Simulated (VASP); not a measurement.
# V (Pm-3m) in VASP: settings compared, part 2 of 3

VASP 6.6.1. Earlier steps stand in the parts before.

**3. Single point, HSE06**

Contents of POSCAR:

```
V
1.0
    2.4469372440      0.0000000000      0.0000000000
    0.0000000000      2.4469372440      0.0000000000
    0.0000000000      0.0000000000      2.4469372440
V
1
Direct
    0.0000000000      0.0000000000      0.0000000000
```

Contents of INCAR.step1:

```
PREC = Accurate
ENCUT = 400
EDIFF = 1E-5
ISMEAR = -1
SIGMA = 0.1
LREAL = F
LASPH = T
NELM = 120
ALGO = Normal
ISIF = 2
LWAVE = T
NBANDS = 12
GGA = PE
GGA_COMPAT = F
```

Contents of INCAR.step2:

```
PREC = Accurate
ENCUT = 400
EDIFF = 1E-6
ISMEAR = -1
SIGMA = 0.1
LREAL = F
LASPH = T
NELM = 120
ALGO = Normal
ISIF = 2
LWAVE = F
LCHARG = T
GGA = PE
LHFCALC = T
HFSCREEN = 0.2079
PRECFOCK = Normal
LELF = T
LVHAR = T
NBANDS = 12
ISTART = 1
GGA_COMPAT = F
```

Contents of KPOINTS:

```
Automatic mesh
0
Gamma
  7 7 7
```

Potentials or basis: VASP PAW PBE potentials, release 64 (V_sv).

The run is started by

```bash
$ cat potpaw_PBE.64/V_sv/POTCAR > POTCAR
$ cp INCAR.step1 INCAR
$ mpirun -np 1 vasp_std > vasp.out
$ cp INCAR.step2 INCAR
$ mpirun -np 1 vasp_std > vasp.out
```

OUTCAR:

```text
PREC = Accurate
   ENCUT = 400
   EDIFF = 1E-6
   ISMEAR = -1
   LREAL = F
   LASPH = T
   NELM = 120
   ISIF = 2
   GGA = PE
   LHFCALC = T
   HFSCREEN = 0.2079
   PRECFOCK = Normal
   ISTART = 1

 ion  position               nearest neighbor table
   1  0.000  0.000  0.000-

  LATTYP: Found a simple cubic cell.
 ALAT       =     2.4469372440

  Lattice vectors:

 A1 = (   2.4469372440,   0.0000000000,   0.0000000000)
 A2 = (   0.0000000000,   2.4469372440,   0.0000000000)
 A3 = (   0.0000000000,   0.0000000000,   2.4469372440)

Analysis of symmetry for initial positions (statically):
=====================================================================
 Subroutine PRICEL returns:
 Original cell was already a primitive cell.

 Routine SETGRP: Setting up the symmetry group for a
 simple cubic supercell.

 Subroutine GETGRP returns: Found 48 space group operations
 (whereof 48 operations were pure point group operations)
 out of a pool of 48 trial point group operations.

The static configuration has the point symmetry O_h .

Analysis of symmetry for dynamics (positions and initial velocities):
=====================================================================
 Subroutine PRICEL returns:
 Original cell was already a primitive cell.

 Routine SETGRP: Setting up the symmetry group for a
 simple cubic supercell.

 Subroutine GETGRP returns: Found 48 space group operations
 (whereof 48 operations were pure point group operations)
 out of a pool of 48 trial point group operations.

The dynamic configuration has the point symmetry O_h .

 Subroutine INISYM returns: Found 48 space group operations
 (whereof 48 operations are pure point group operations),
 and found     1 'primitive' translations
[... 116 lines left out ...]
   ENCUT4O =  -1.0   cutoff for four orbital integrals eV
   NKREDX  =     1    reduce k-point grid by
   NKREDY  =     1    reduce k-point grid by
   NKREDZ  =     1    reduce k-point grid by
   AEXX    =    0.2500 exact exchange contribution
   HFSCREEN=    0.2079 screening length (either q_TF or 0.3 A-1)
   HFSCREENC=   0.2079 screening length for correlation (either q_TF or 0.3 A-1)
   ENCUTFOCK=  -1.0 apply spherical cutoff to Coloumb kernel
   IVDW    =     0    specifies the selected vdW correction
   LEPSILON=     F    determine dielectric tensor
   LRPA    =     F    only Hartree local field effects (RPA)
 non-spin polarized calculation
  energy-cutoff  :      400.00
  volume of cell :       14.65
 maximum number of plane-waves:       283
 NGX is ok and might be reduce to    16

 number of electron      13.0000014 magnetization

 Free energy of the ion-electron system (eV)
  ---------------------------------------------------
  ext. energy  EPLUGINS =         0.00000000
  ---------------------------------------------------
  free energy    TOTEN  =       -10.12927799 eV

  energy without entropy =      -10.11142126  energy(sigma->0) =      -10.12034963

 E-fermi :   8.8616     XC(G=0): -10.1007

 val. band max:        8.4170858547   @ k =   0.4286   0.2857   0.2857
 cond. band min:       8.9162728291   @ k =   0.4286   0.2857   0.2857
 fundamental gap:      0.4991869744
 Fermi energy:         8.8616245392

 k-point     1 :       0.0000    0.0000    0.0000
  band No.  band energies     occupation
      1     -60.1013      2.00000
      2     -31.6399      2.00000
      3     -31.6399      2.00000
      4     -31.6399      2.00000
      5       1.3317      2.00000
      6       5.7115      2.00000
      7       5.7115      2.00000
      8      13.6480      0.00000
      9      13.6480      0.00000
     10      13.6480      0.00000
     11      28.1564      0.00000
     12      28.1564      0.00000
[... 271 lines left out ...]
 k-point    20 :       0.4286    0.4286    0.4286
  band No.  band energies     occupation
      1     -59.6215      2.00000
      2     -32.4444      2.00000
      3     -32.4331      2.00000
      4     -32.4331      2.00000
      5       6.6084      2.00000
      6       7.0593      2.00000
      7       7.0593      2.00000
      8      13.6132      0.00000
      9      13.6132      0.00000
     10      20.0033      0.00000
     11      21.3671      0.00000
     12      23.4791      0.00000

------------------------ aborting loop because EDIFF is reached ----------------------------------------

  FORCE on cell =-STRESS in cart. coord.  units (eV):
  Direction    XX          YY          ZZ          XY          YZ          ZX
  --------------------------------------------------------------------------------------
  -------------------------------------------------------------------------------------
  Total       -0.5895026     -0.5895026     -0.5895026      0.0000000     -0.0000000      0.0000000
  in kB      -64.4655711    -64.4655711    -64.4655711      0.0000000     -0.0000000      0.0000000
  external PRESSURE =     -64.4655711 kB  Pullay stress =       0.0000000 kB

 VOLUME and BASIS-vectors are now :
 -----------------------------------------------------------------------------
  energy-cutoff  :      400.00
  volume of cell :       14.65
      direct lattice vectors                 reciprocal lattice vectors
     2.446937244  0.000000000  0.000000000     0.408674151  0.000000000  0.000000000
     0.000000000  2.446937244  0.000000000     0.000000000  0.408674151  0.000000000
     0.000000000  0.000000000  2.446937244     0.000000000  0.000000000  0.408674151

 POSITION                                       TOTAL-FORCE (eV/Angst)
 -----------------------------------------------------------------------------------
      0.00000      0.00000      0.00000         0.000000      0.000000      0.000000
 -----------------------------------------------------------------------------------
    total drift:                               -0.000000     -0.000001      0.000000

  FREE ENERGIE OF THE ION-ELECTRON SYSTEM (eV)
  ---------------------------------------------------
  free  energy   TOTEN  =       -10.1292779871 eV

  energy  without entropy=      -10.1114212648  energy(sigma->0) =      -10.12034963
```

OUTCAR.step1:

```text
PREC = Accurate
   ENCUT = 400
   EDIFF = 1E-5
   ISMEAR = -1
   LREAL = F
[... 509 lines left out ...]

 POSITION                                       TOTAL-FORCE (eV/Angst)
 -----------------------------------------------------------------------------------
      0.00000      0.00000      0.00000         0.000000      0.000000      0.000000
 -----------------------------------------------------------------------------------
    total drift:                               -0.000000     -0.000000      0.000000

  FREE ENERGIE OF THE ION-ELECTRON SYSTEM (eV)
  ---------------------------------------------------
  free  energy   TOTEN  =        -8.2282504894 eV

  energy  without entropy=       -8.1963908538  energy(sigma->0) =       -8.21232067
```

OSZICAR.step1:

```text
N       E                     dE             d eps       ncg     rms          rms(c)
DAV:   1     0.764669197045E+02    0.76467E+02   -0.60404E+03   480   0.970E+02
DAV:   2    -0.811570883612E+01   -0.84583E+02   -0.81536E+02   492   0.288E+02
DAV:   3    -0.913051889381E+01   -0.10148E+01   -0.10128E+01   512   0.378E+01
DAV:   4    -0.913525109520E+01   -0.47322E-02   -0.47321E-02   540   0.271E+00
DAV:   5    -0.913530267658E+01   -0.51581E-04   -0.51580E-04   524   0.267E-01    0.163E+01
DAV:   6    -0.823514971827E+01    0.90015E+00   -0.25225E+00   492   0.232E+01    0.247E+00
DAV:   7    -0.822790452459E+01    0.72452E-02   -0.19735E-02   504   0.137E+00    0.141E+00
DAV:   8    -0.822828021536E+01   -0.37569E-03   -0.60895E-03   508   0.101E+00    0.591E-02
DAV:   9    -0.822826529035E+01    0.14925E-04   -0.73000E-05   516   0.109E-01    0.333E-02
DAV:  10    -0.822825072376E+01    0.14567E-04   -0.13476E-05   480   0.454E-02    0.409E-03
DAV:  11    -0.822825048937E+01    0.23439E-06   -0.21479E-07   268   0.589E-03
   1 F= -.82282505E+01 E0= -.82123207E+01  d E =-.318596E-01
```

Run time: 5.6 min. Hardware: 1 thread of Intel Xeon 8481C, shared host; peak memory 0.22 GiB.

Results:

```yaml
Free_energy: -10.1293 eV
Pressure: -6.4 GPa
Band_gap_on_the_k_mesh: zero (an odd number of electrons rules out a gap without spin polarisation)
```

Levels at points of the mesh, in eV from the Fermi level:
| k point | band 3 | band 4 | band 5 | band 6 | band 7 | band 8 | band 9 | band 10 | band 11 | band 12 |
| --- | --- | --- | --- | --- | --- | --- | --- | --- | --- | --- |
| (0.00, 0.00, 0.00) | -40.50 | -40.50 | -7.53 | -3.15 | -3.15 | 4.79 | 4.79 | 4.79 | 19.29 | 19.29 |

Caveat: the k points lie up to 0.37 Å⁻¹ apart, too coarse for converged energies and pressures of a metal; the PAW data sets were made with another functional, which shifts forces and pressure a little.

**4. Single point, PBE (15.82 Å³/atom)**

This run uses another cell than the first one, of 15.82 Å³/atom.

Contents of INCAR:

```
SYSTEM = V
  PREC = Accurate
  ENCUT = 500
  EDIFF = 1E-6
  ISMEAR = -1
  SIGMA = 0.1
  LREAL = .False.
  LASPH = .True.
  NELM = 120
  ALGO = Normal
  ISIF = 2
  LWAVE = .False.
  LCHARG = .True.
  GGA = PE
  LELF = .True.
  LVHAR = .True.
  NBANDS = 12
  GGA_COMPAT = .False.
```

Contents of KPOINTS:

```
regular mesh
0
Gamma
  21 21 21
  0 0 0
```

Contents of POSCAR:

```
V
1.0
    2.5105223130      0.0000000000      0.0000000000
    0.0000000000      2.5105223130      0.0000000000
    0.0000000000      0.0000000000      2.5105223130
V
1
Direct
    0.0000000000      0.0000000000      0.0000000000
```

The run is started by

```bash
$ cat potpaw_PBE.64/V_sv/POTCAR > POTCAR
$ mpirun -np 1 vasp_std > vasp.out
```

It used 24 s of CPU time on 1 thread of Intel Xeon 8481C, on a shared host.

It converged, with:

| Quantity | Value |
| --- | --- |
| Free energy | -8.1396 eV |
| Pressure | -8.6 GPa |
| Band gap on the k mesh | zero (an odd number of electrons rules out a gap without spin polarisation) |

Levels at points of the mesh, in eV from the Fermi level:
```
           k point  band 4  band 5  band 6  band 7  band 8  band 9  band 10  band 11
(0.00, 0.00, 0.00)  -37.29   -6.17   -1.94   -1.94    3.19    3.19     3.19    17.36
```

Caveat: the cell stands under tension.

[end of part 2 of 3]

The gap in the log of VASP goes by the Fermi energy; the results here count the filled bands.